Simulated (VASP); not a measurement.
# As in VASP: single point with PBEsol

Aim: the single point of As with PBEsol.

All numbers are computed with VASP 6.6.1; they aren't measurements. Logs are shortened: lines on timing, memory, paths and dates and some standing lists are left out, and cuts for length are marked.

### Step 1. The cell of the first run

The cell holds a single atom in a box, 1 atom: a = 14.000 Å, b = 14.400 Å, c = 14.800 Å, α = 90.00°, β = 90.00°, γ = 90.00°.

### Step 2. Single point, PBEsol, collinear spin

File INCAR:

```
SYSTEM = As
PREC = Accurate
ENCUT = 400
EDIFF = 1E-6
ISMEAR = -1
SIGMA = 0.01
LREAL = .False.
LASPH = .True.
NELM = 200
ALGO = Normal
ISIF = 2
LWAVE = .False.
LCHARG = .True.
ISPIN = 2
MAGMOM = 3
LORBIT = 11
GGA = PS
LELF = .True.
LVHAR = .True.
ISYM = 0
NBANDS = 12
GGA_COMPAT = .False.
```

File KPOINTS:

```
Automatic mesh
0
Gamma
  1 1 1
  0 0 0
```

File POSCAR:

```
As
1.0
   14.0000000000      0.0000000000      0.0000000000
    0.0000000000     14.4000000000      0.0000000000
    0.0000000000      0.0000000000     14.8000000000
As
1
Direct
    0.5000000000      0.5000000000      0.5000000000
```

Potentials or basis: VASP PAW PBE potentials, release 64 (As).

On the command line:

```sh
$ cat potpaw_PBE.64/As/POTCAR > POTCAR
$ mpirun -np 1 vasp_gam > vasp.out
```

OUTCAR:

```text
SYSTEM = As
   PREC = Accurate
   ENCUT = 400
   EDIFF = 1E-6
   ISMEAR = -1
   LREAL = .False.
   LASPH = .True.
   NELM = 200
   ISIF = 2
   ISPIN = 2
   LORBIT = 11
   GGA = PS
   ISYM = 0

 ion  position               nearest neighbor table
   1  0.500  0.500  0.500-

IMPORTANT INFORMATION: All symmetrisations will be switched off!
NOSYMM: (Re-)initialisation of all symmetry stuff for point group C_1.

----------------------------------------------------------------------------------------

                                     Primitive cell

  volume of cell :    2983.6800

  direct lattice vectors                    reciprocal lattice vectors
    14.000000000  0.000000000  0.000000000     0.071428571  0.000000000  0.000000000
     0.000000000 14.400000000  0.000000000     0.000000000  0.069444444  0.000000000
     0.000000000  0.000000000 14.800000000     0.000000000  0.000000000  0.067567568

  length of vectors
    14.000000000 14.400000000 14.800000000     0.071428571  0.069444444  0.067567568

  position of ions in fractional coordinates (direct lattice)
     0.500000000  0.500000000  0.500000000

  ion indices of the primitive-cell ions
   primitive index   ion index
                 1           1

----------------------------------------------------------------------------------------

 KPOINTS: Automatic mesh

Automatic generation of k-mesh.
 Grid dimensions read from file:
 generate k-points for:    1    1    1

 Generating k-lattice:

  Cartesian coordinates                     Fractional coordinates (reciprocal lattice)
     0.071428571  0.000000000  0.000000000     1.000000000  0.000000000  0.000000000
     0.000000000  0.069444444  0.000000000     0.000000000  1.000000000  0.000000000
     0.000000000  0.000000000  0.067567568     0.000000000  0.000000000  1.000000000

  Length of vectors
     0.071428571  0.069444444  0.067567568

  Shift w.r.t. Gamma in fractional coordinates (k-lattice)
     0.000000000  0.000000000  0.000000000

 Subroutine IBZKPT returns following result:
 ===========================================

 Found      1 irreducible k-points:

 Following reciprocal coordinates:
            Coordinates               Weight
  0.000000  0.000000  0.000000      1.000000
   k-points           NKPTS =      1   k-points in BZ     NKDIM =      1   number of bands    NBANDS=     12
   number of dos      NEDOS =    301   number of ions     NIONS =      1
   total plane-waves  NPLWV = 903168
   dimension x,y,z NGX =    96 NGY =   96 NGZ =   98
   dimension x,y,z NGXF=   192 NGYF=  192 NGZF=  196
   ions per type =               1
   NGX,Y,Z   is equivalent  to a cutoff of  11.40, 11.08, 11.01 a.u.
   NGXF,Y,Z  is equivalent  to a cutoff of  22.80, 22.17, 22.02 a.u.
 SYSTEM =  As
   PREC   = accura    normal or accurate (medium, high low for compatibility)
   ISTART =      0    job   : 0-new  1-cont  2-samecut
   ICHARG =      2    charge: 1-file 2-atom 10-const
   ISPIN  =      2    spin polarized calculation?
   LNONCOLLINEAR =      F non collinear calculations
   LSORBIT =      F    spin-orbit coupling
   LASPH  =      T    aspherical Exc in radial PAW
   ENCUT  =  400.0 eV  29.40 Ry    5.42 a.u.  22.83 23.48 24.14*2*pi/ulx,y,z
   NELM   =    200;   NELMIN=  2; NELMDL= -5     # of ELM steps
   EDIFF  = 0.1E-05   stopping-criterion for ELM
   LREAL  =      F    real-space projection
   EDIFFG = 0.1E-04   stopping-criterion for IOM
   NSW    =      0    number of steps for IOM
   IBRION =     -1    ionic relax: 0-MD 1-quasi-New 2-CG
   NFREE  =      0    steps in history (QN), initial steepest desc. (CG)
   ISIF   =      2    stress and relaxation
   ISYM   =      0    0-nonsym 1-usesym 2-fastsym
   POTIM  = 0.5000    time-step for ionic-motion
   TEBEG  =    0.0;   TEEND  =   0.0 temperature during run
   PSTRESS=    0.0 pullay stress
   NELECT =       5.0000    total number of electrons
   NUPDOWN=      -1.0000    fix difference up-down
   EMIN   =  10.00;   EMAX   =-10.00  energy-range for DOS
   EFERMI =   0.00;   METHOD = LEGACY
   ISMEAR =    -1;   SIGMA  =   0.01  broadening in eV -4-tet -1-fermi 0-gaus
   EFERMI_NEDOS =   21; number of points for ismear=-14 and -15
   IALGO  =     38    algorithm
   IMIX   =      4    mixing-type and parameters
     AMIX     =   0.40;   BMIX     =  1.00
     AMIX_MAG =   1.60;   BMIX_MAG =  1.00
  volume/ion in A,a.u.               =    2983.68     20134.87
  Fermi-wavevector in a.u.,A,eV,Ry     =   0.194453  0.367462  0.514462  0.037812
  Thomas-Fermi vector in A             =   0.940288
   LORBIT       =     11    0 simple, 1 ext, 2 COOP (PROOUT), +10 PAW based schemes
   GGA     = PS    functional components
   LHFCALC =     F    Hartree Fock is set to
   AEXX    =    0.0000 exact exchange contribution
   IVDW    =     0    specifies the selected vdW correction
   LEPSILON=     F    determine dielectric tensor
   LRPA    =     F    only Hartree local field effects (RPA)
 spin polarized calculation
  energy-cutoff  :      400.00
  volume of cell :     2983.68
 maximum number of plane-waves:     27122
 NGX is ok and might be reduce to    90

 number of electron       4.9999999 magnetization       3.0000000

 Free energy of the ion-electron system (eV)
  ---------------------------------------------------
  ext. energy  EPLUGINS =         0.00000000
  ---------------------------------------------------
  free energy    TOTEN  =        -1.69941416 eV

  energy without entropy =       -1.69941416  energy(sigma->0) =       -1.69941416

 E-fermi :  -5.5900     XC(G=0):  -0.2621

 val. band max:       -5.8332416699   @ k =   0.0000   0.0000   0.0000
 cond. band min:      -3.5182965548   @ k =   0.0000   0.0000   0.0000
 fundamental gap:      2.3149451150
 Fermi energy:        -5.5899505915

 spin component 1

 k-point     1 :       0.0000    0.0000    0.0000
  band No.  band energies     occupation
      1     -15.1279      1.00000
      2      -5.8332      1.00000
      3      -5.8332      1.00000
      4      -5.8332      1.00000
      5      -0.4989      0.00000
      6       0.3287      0.00000
      7       0.4461      0.00000
      8       0.4751      0.00000
      9       0.5076      0.00000
     10       0.5991      0.00000
     11       0.6290      0.00000
     12       1.0313      0.00000
 Fermi energy:        -5.5899505915

 spin component 2

 k-point     1 :       0.0000    0.0000    0.0000
  band No.  band energies     occupation
      1     -12.8393      1.00000
      2      -3.5183      0.00000
      3      -3.5183      0.00000
      4      -3.5183      0.00000
      5      -0.0049      0.00000
      6       0.6482      0.00000
      7       0.7364      0.00000
      8       0.7449      0.00000
      9       0.7749      0.00000
     10       0.7958      0.00000
     11       0.8169      0.00000
     12       1.3991      0.00000

------------------------ aborting loop because EDIFF is reached ----------------------------------------

  FORCE on cell =-STRESS in cart. coord.  units (eV):
  Direction    XX          YY          ZZ          XY          YZ          ZX
  --------------------------------------------------------------------------------------
  -------------------------------------------------------------------------------------
  Total       -0.0041190     -0.0038876     -0.0037129     -0.0000000      0.0000000      0.0000000
  in kB       -0.0022118     -0.0020876     -0.0019938     -0.0000000      0.0000000      0.0000000
  external PRESSURE =      -0.0020977 kB  Pullay stress =       0.0000000 kB

 VOLUME and BASIS-vectors are now :
 -----------------------------------------------------------------------------
  energy-cutoff  :      400.00
  volume of cell :     2983.68
      direct lattice vectors                 reciprocal lattice vectors
    14.000000000  0.000000000  0.000000000     0.071428571  0.000000000  0.000000000
     0.000000000 14.400000000  0.000000000     0.000000000  0.069444444  0.000000000
     0.000000000  0.000000000 14.800000000     0.000000000  0.000000000  0.067567568

 POSITION                                       TOTAL-FORCE (eV/Angst)
 -----------------------------------------------------------------------------------
      7.00000      7.20000      7.40000        -0.000000     -0.000000      0.000000
 -----------------------------------------------------------------------------------
    total drift:                               -0.000000     -0.000000      0.000000

  FREE ENERGIE OF THE ION-ELECTRON SYSTEM (eV)
  ---------------------------------------------------
  free  energy   TOTEN  =        -1.6994141566 eV

  energy  without entropy=       -1.6994141566  energy(sigma->0) =       -1.69941416

 total charge

# of ion       s       p       d       tot
------------------------------------------
    1        1.328   1.248   0.000   2.576

 magnetization (x)

# of ion       s       p       d       tot
------------------------------------------
    1        0.008   1.248   0.000   1.256
```

Run time: 5.9 min. Hardware: 1 thread of Intel Xeon 8481C, shared host; peak memory 1.9 GiB.

What came out:

```yaml
Free_energy: -1.6994 eV
Pressure: 0.0 GPa
Band_gap_on_the_k_mesh: 2.31 eV
Net_moment: 3.00 μB per cell
Site_moments: As +1.26 μB
Valence_electrons_inside_the_program's_atomic_spheres: As 2.58
```

Caveat: the PAW data sets were made with another functional, which shifts forces and pressure a little.
